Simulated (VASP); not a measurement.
# Al (P6/mmm) in VASP: a series of runs

The runs below take Al through single point, relaxation of cell and atoms, with PBE.

All numbers are computed with VASP 6.6.1; they aren't measurements. Logs are shortened: lines on timing, memory, paths and dates and some standing lists are left out, and cuts for length are marked.

**1. The cell of the first run**

It takes space group P6/mmm (No. 191, hexagonal). The conventional cell has a = 4.615 Å, b = 4.615 Å, c = 2.790 Å, α = 90.00°, β = 90.00°, γ = 120.00°. Within 3.5 Å of Al (site symmetry -6m2) lie 11 Al at 2.66 to 3.01 Å. Al (site symmetry 6/mmm) has 14 Al at 2.79 to 3.01 Å within 3.7 Å.

This isn't the form of Al at room conditions, which is fcc.

**2. Single point, PBE**

INCAR reads:

```
PREC = Accurate
ENCUT = 520
EDIFF = 1E-7
ISMEAR = 0
SIGMA = 0.1
LREAL = F
LASPH = T
NELM = 60
ALGO = Normal
ISIF = 2
LWAVE = F
LCHARG = T
GGA = PE
LELF = T
LVHAR = T
NBANDS = 12
```

KPOINTS reads:

```
regular mesh
0
Gamma
  12 12 16
```

POSCAR reads:

```
Al
1.0
    4.6147464425      0.0000000000      0.0000000000
   -2.3073732213      3.9964876512      0.0000000000
    0.0000000000      0.0000000000      2.7898204345
Al
3
Direct
    0.3333333333      0.6666666667      0.5000000000
    0.0000000000      0.0000000000      0.0000000000
    0.6666666667      0.3333333333      0.5000000000
```

Potentials or basis: VASP PAW PBE potentials, release 64 (Al).

Started as:

```bash
$ cat potpaw_PBE.64/Al/POTCAR > POTCAR
$ mpirun -np 1 vasp_std > vasp.out
```

OUTCAR:

```text
PREC = Accurate
   ENCUT = 520
   EDIFF = 1E-7
   ISMEAR = 0
   LREAL = F
   LASPH = T
   NELM = 60
   ISIF = 2
   GGA = PE

 ion  position               nearest neighbor table
   1  0.333  0.667  0.500-   3 2.66   3 2.66   3 2.66   2 3.01   2 3.01   2 3.01   2 3.01   2 3.01
                             2 3.01
   2  0.000  0.000  0.000-   1 3.01   3 3.01   1 3.01   3 3.01   3 3.01   3 3.01   1 3.01   1 3.01
                             3 3.01   3 3.01   1 3.01   1 3.01
   3  0.667  0.333  0.500-   1 2.66   1 2.66   1 2.66   2 3.01   2 3.01   2 3.01   2 3.01   2 3.01
                             2 3.01

  LATTYP: Found a hexagonal cell.
 ALAT       =     4.6147464425
 C/A-ratio  =     0.6045446850

  Lattice vectors:

 A1 = (   4.6147464425,   0.0000000000,   0.0000000000)
 A2 = (  -2.3073732213,   3.9964876512,   0.0000000000)
 A3 = (   0.0000000000,   0.0000000000,   2.7898204345)

Analysis of symmetry for initial positions (statically):
=====================================================================
 Subroutine PRICEL returns:
 Original cell was already a primitive cell.

 Routine SETGRP: Setting up the symmetry group for a
 hexagonal supercell.

 Subroutine GETGRP returns: Found 24 space group operations
 (whereof 24 operations were pure point group operations)
 out of a pool of 24 trial point group operations.

The static configuration has the point symmetry D_6h.

Analysis of symmetry for dynamics (positions and initial velocities):
=====================================================================
 Subroutine PRICEL returns:
 Original cell was already a primitive cell.

 Routine SETGRP: Setting up the symmetry group for a
 hexagonal supercell.

 Subroutine GETGRP returns: Found 24 space group operations
 (whereof 24 operations were pure point group operations)
 out of a pool of 24 trial point group operations.

The dynamic configuration has the point symmetry D_6h.

 Subroutine INISYM returns: Found 24 space group operations
 (whereof 24 operations are pure point group operations),
 and found     1 'primitive' translations

----------------------------------------------------------------------------------------

                                     Primitive cell

  volume of cell :      51.4520

  direct lattice vectors                    reciprocal lattice vectors
     4.614746443  0.000000000  0.000000000     0.216696629  0.125109857  0.000000000
[... 99 lines left out ...]
   NELECT =       9.0000    total number of electrons
   NUPDOWN=      -1.0000    fix difference up-down
   EMIN   =  10.00;   EMAX   =-10.00  energy-range for DOS
   EFERMI =   0.00;   METHOD = LEGACY
   ISMEAR =     0;   SIGMA  =   0.10  broadening in eV -4-tet -1-fermi 0-gaus
   EFERMI_NEDOS =   21; number of points for ismear=-14 and -15
   IALGO  =     38    algorithm
   IMIX   =      4    mixing-type and parameters
     AMIX     =   0.40;   BMIX     =  1.00
     AMIX_MAG =   1.60;   BMIX_MAG =  1.00
  volume/ion in A,a.u.               =      17.15       115.74
  Fermi-wavevector in a.u.,A,eV,Ry     =   0.915563  1.730163 11.405155  0.838255
  Thomas-Fermi vector in A             =   2.040318
   LORBIT       =      0    0 simple, 1 ext, 2 COOP (PROOUT), +10 PAW based schemes
   GGA     = PE    functional components
   LHFCALC =     F    Hartree Fock is set to
   AEXX    =    0.0000 exact exchange contribution
   IVDW    =     0    specifies the selected vdW correction
   LEPSILON=     F    determine dielectric tensor
   LRPA    =     F    only Hartree local field effects (RPA)
 non-spin polarized calculation
 Gauss-broadening in eV      SIGMA  =   0.10
  energy-cutoff  :      520.00
  volume of cell :       51.45
 maximum number of plane-waves:      1416
 NGX is ok and might be reduce to    36

 number of electron       9.0000000 magnetization

 Free energy of the ion-electron system (eV)
  ---------------------------------------------------
  ext. energy  EPLUGINS =         0.00000000
  ---------------------------------------------------
  free energy    TOTEN  =       -10.89734354 eV

  energy without entropy =      -10.89099327  energy(sigma->0) =      -10.89416840

 E-fermi :   7.5577     XC(G=0): -10.0554

 val. band max:        7.5423997806   @ k =   0.2500   0.0833   0.3750
 cond. band min:       7.5812129189   @ k =   0.0833  -0.0000   0.1250
 fundamental gap:      0.0388131383
 Fermi energy:         7.5577403234

 k-point     1 :       0.0000    0.0000    0.0000
  band No.  band energies     occupation
      1      -3.2740      2.00000
      2       5.4812      2.00000
      3       5.4812      2.00000
      4       5.5667      2.00000
      5       5.5667      2.00000
      6       6.1434      2.00000
      7       6.2485      2.00000
      8      14.3959      0.00000
      9      15.2430      0.00000
     10      20.8899      0.00000
     11      21.2016      0.00000
     12      21.2017      0.00000
[... 331 lines left out ...]
 k-point    24 :       0.3333    0.0000    0.0625
  band No.  band energies     occupation
      1      -2.1736      2.00000
      2       0.8632      2.00000
      3       3.6750      2.00000
      4       4.0234      2.00000
      5       9.4275      0.00000
      6       9.8830      0.00000
      7      12.4132      0.00000
      8      13.5390      0.00000
      9      15.1103      0.00000
     10      15.3169      0.00000
     11      16.5705      0.00000
     12      17.9317      0.00000

 [... further k-points ...]

------------------------ aborting loop because EDIFF is reached ----------------------------------------

  FORCE on cell =-STRESS in cart. coord.  units (eV):
  Direction    XX          YY          ZZ          XY          YZ          ZX
  --------------------------------------------------------------------------------------
  -------------------------------------------------------------------------------------
  Total       -0.0052913     -0.0052913     -0.0079630      0.0000000      0.0000000      0.0000000
  in kB       -0.1647660     -0.1647660     -0.2479624      0.0000000      0.0000000      0.0000000
  external PRESSURE =      -0.1924981 kB  Pullay stress =       0.0000000 kB

 VOLUME and BASIS-vectors are now :
 -----------------------------------------------------------------------------
  energy-cutoff  :      520.00
  volume of cell :       51.45
      direct lattice vectors                 reciprocal lattice vectors
     4.614746443  0.000000000  0.000000000     0.216696629  0.125109857  0.000000000
    -2.307373221  3.996487651  0.000000000     0.000000000  0.250219715  0.000000000
     0.000000000  0.000000000  2.789820435     0.000000000  0.000000000  0.358446009

 POSITION                                       TOTAL-FORCE (eV/Angst)
 -----------------------------------------------------------------------------------
     -0.00000      2.66433      1.39491         0.000000     -0.000000      0.000000
      0.00000      0.00000      0.00000         0.000000      0.000000      0.000000
      2.30737      1.33216      1.39491        -0.000000      0.000000     -0.000000
 -----------------------------------------------------------------------------------
    total drift:                               -0.000000     -0.000000      0.000000

  FREE ENERGIE OF THE ION-ELECTRON SYSTEM (eV)
  ---------------------------------------------------
  free  energy   TOTEN  =       -10.8973435354 eV

  energy  without entropy=      -10.8909932650  energy(sigma->0) =      -10.89416840
```

Run time: 31 s. Hardware: 1 thread of Intel Xeon 6975P-C (Granite Rapids), shared host; peak memory 0.22 GiB.

What came out:

```
Free energy            : -10.8973 eV
Pressure               : 0.0 GPa
Band gap on the k mesh : zero (an odd number of electrons rules out a gap without spin polarisation)
```

**3. Relaxation of cell and atoms, PBE**

INCAR reads:

```
SYSTEM = Al
  ALGO = Fast
  EDIFF = 1E-7
  EDIFFG = -0.01
  ENCUT = 600
  GGA = PE
  IBRION = 2
  ISIF = 3
  ISMEAR = 0
  LASPH = .TRUE.
  LCHARG = .FALSE.
  LREAL = .FALSE.
  LWAVE = .FALSE.
  NELM = 100
  NSW = 100
  PREC = Accurate
  SIGMA = 0.1
```

KPOINTS reads:

```
k-points
0
G
  12 12 16
  0 0 0
```

POSCAR reads:

```
Al
1.0
    4.5917187062      0.0000000000      0.0000000000
   -2.2958593531      3.9765450466      0.0000000000
    0.0000000000      0.0000000000      2.8143170106
Al
3
Direct
    0.3333333333      0.6666666667      0.5000000000
    0.0000000000      0.0000000000      0.0000000000
    0.6666666667      0.3333333333      0.5000000000
```

Potentials or basis: VASP PAW PBE potentials, release 64 (Al).

Started as:

```bash
$ cat potpaw_PBE.64/Al/POTCAR > POTCAR
$ mpirun -np 1 vasp_std > vasp.out
```

Wall time 82 s (1 thread of Intel Xeon 6975P-C (Granite Rapids), shared host); peak memory 0.24 GiB.

It converged, with:

```yaml
Free_energy: -10.8975 eV
Relaxed_volume: 17.15 Å³/atom
Relaxed_cell: a = 4.615 Å, b = 4.615 Å, c = 2.789 Å, α = 90.00°, β = 90.00°, γ = 120.00°
Space_group_after_relaxing_to_0.1_Å: P6/mmm (No. 191)
Energy_gained_by_relaxing: 0.4 meV/atom
Ionic_steps: 6
Pressure_after_relaxing: 0.0 GPa
Band_gap_on_the_k_mesh: zero (an odd number of electrons rules out a gap without spin polarisation)
```

Step by step:
```tsv
step	energy change (eV)	largest force (eV/Å)	pressure (GPa)	volume (Å³)
1	0.0000	0.0000	0.12	51.39
2	-0.0005	0.0000	-0.02	51.48
3	-0.0009	0.0000	-0.30	51.67
4	-0.0012	0.0000	-0.07	51.49
5	-0.0012	0.0000	-0.08	51.50
6	-0.0012	0.0000	-0.01	51.45
```

Final structure:
```
Al
1.0
     4.61518    0.00000    0.00000
    -2.30759    3.99687    0.00000
     0.00000    0.00000    2.78903
Al
3
Direct
  0.33333 0.66667 0.50000
  0.00000 0.00000 0.00000
  0.66667 0.33333 0.50000
```

Levels at points of the mesh, in eV from the Fermi level:
| k point | band 1 | band 2 | band 3 | band 4 | band 5 | band 6 | band 7 | band 8 |
| --- | --- | --- | --- | --- | --- | --- | --- | --- |
| (0.00, 0.00, 0.00) | -10.83 | -2.08 | -2.08 | -1.99 | -1.99 | -1.42 | -1.31 | 6.85 |
| (0.50, 0.00, 0.00) | -8.55 | -8.52 | -4.19 | -3.86 | 4.31 | 4.55 | 4.70 | 4.82 |
| (0.00, 0.00, 0.50) | -6.43 | -5.85 | 1.47 | 1.47 | 1.93 | 2.27 | 2.27 | 2.50 |
| (0.50, 0.00, 0.50) | -4.33 | -4.06 | -3.76 | -3.50 | -0.29 | 0.70 | 0.72 | 0.81 |

Caveat: the highest band is partly filled, so the run has too few bands.

The gap in the log of VASP goes by the Fermi energy; the results here count the filled bands.